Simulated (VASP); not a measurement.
## SiC: single point with PBE

The system is SiC, a slab with vacuum.

```
CELL_PARAMETERS angstrom
3.07845 0.00000 0.00000
-1.53922 2.66601 0.00000
0.00000 0.00000 24.60000
ATOMIC_POSITIONS crystal
Si 0.33333 0.66667 0.33333
C 0.66667 0.33333 0.33333
```

* Program: VASP 6.6.1
* Task: single point
* Functional: PBE
* Potentials or basis: VASP PAW PBE potentials, release 64 (Si, C)
* Cutoff: 520 eV
* k mesh: 9 × 9 × 1
* Occupations: gaussian, width 0.01 eV
* Spin: no spin polarisation
* Dipole correction: yes
* Further INCAR settings: ALGO = Normal; EDIFF = 1e-06; NBANDS = 11; NELMDL = -8

* Band gap on the k mesh: 2.61 eV

Levels at points of the mesh, in eV from the valence-band top:
| k point | band 1 | band 2 | band 3 | band 4 | band 5 | band 6 | band 7 | band 8 | band 9 |
| --- | --- | --- | --- | --- | --- | --- | --- | --- | --- |
| (0.00, 0.00, 0.00) | -13.75 | -3.81 | -1.31 | -1.31 | 3.09 | 4.71 | 5.01 | 5.56 | 5.58 |

Wall time 35 s on 1 thread of Intel Xeon 8481C, on a shared host, peak memory 0.32 GiB.
